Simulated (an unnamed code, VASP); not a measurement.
## Eu: VASP beside the unnamed code

```
Eu
1.0
    -2.19362    2.19362    2.19362
     2.19362   -2.19362    2.19362
     2.19362    2.19362   -2.19362
Eu
1
Direct
  0.00000 0.00000 0.00000
```

Alike in both runs: task single point; functional PBE; k mesh 14 × 14 × 14; occupations gaussian, width 0.05 eV; collinear spin.

```csv
,VASP,unnamed code
version,VASP 6.6.1,unnamed code
potentials or method,"VASP PAW PBE potentials, release 64 (Eu)","scalar-relativistic, plane waves, PAW"
plane-wave cutoff (eV),520,420
valence electrons in the cell,17,17
```

VASP gave:

* pressure (GPa): -0.3
* net moment per atom (μB): 7.23
* size of the moment on the site where the two differ most (μB): 6.66

Problem. What did the unnamed code give for the same quantities?

Solution. Pressure (GPa): 0.0; net moment per atom (μB): 7.24; size of the moment on the site where the two differ most (μB): 7.00.

Site moments also hang on the region over which each program counts them. With one functional, cell and mesh, what is left measures potentials, basis and numerics. The unnamed code's warnings: given moment on shells.

Neither program's run includes spin-orbit coupling.
